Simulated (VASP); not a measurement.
Runs of VASP 6.6.1 on Na. The structure is that of space group Im-3m (No. 229), or close to it. The cells are those of the table. 

| task | cell | k mesh | gap on the mesh (eV) | pressure (GPa) |
| --- | --- | --- | --- | --- |
| relaxation of cell and atoms | relaxed to 300 GPa from a = 2.098 Å, angles 109.5°, 1 atom | 22 × 22 × 22 | none | 300.0 |
| relaxation of cell and atoms | relaxed to 200 GPa from a = 2.206 Å, angles 109.5°, 1 atom | 22 × 22 × 22 | none | 199.9 |
| single point | a = 2.347 Å, angles 109.5°, 1 atom | 22 × 22 × 22 | none | (a) |
| single point | a = 2.206 Å, angles 109.5°, 1 atom | 14 × 14 × 14 | none | 201.9 |
| single point | a = 2.611 Å, angles 109.5°, 1 atom | 22 × 22 × 22 | none | 47.8 |
| single point | a = 2.206 Å, angles 109.5°, 1 atom | 22 × 22 × 22 | none | 201.8 |

Alike in all rows: level PBEsol; potentials or basis VASP PAW PBE potentials, release 64 (Na_pv); no spin polarisation; cutoff (eV) 500; smearing gaussian 0.1 eV.

Task: Fill in the values left out.

Result: (a) 120.8.

Caveats: the PAW data sets were made with another functional, which shifts forces and pressure a little; the cell stands under pressure (at least some runs); the cell is relaxed towards a set pressure, so the run minimises the enthalpy, not the energy (at least some runs).

A gap of «none» marks levels without a gap at the run's occupations.

Wall-clock times: PBEsol single point (4 runs), 3.4 to 24 s each; PBEsol cell relaxation (2 runs), 16 to 18 s each. They ran on one MPI rank of Intel Xeon 8481C. Launch command: `mpirun -np 1 vasp_std > vasp.out`. Each time covers all that its run computed. The hosts were shared with other jobs, which can slow a run.
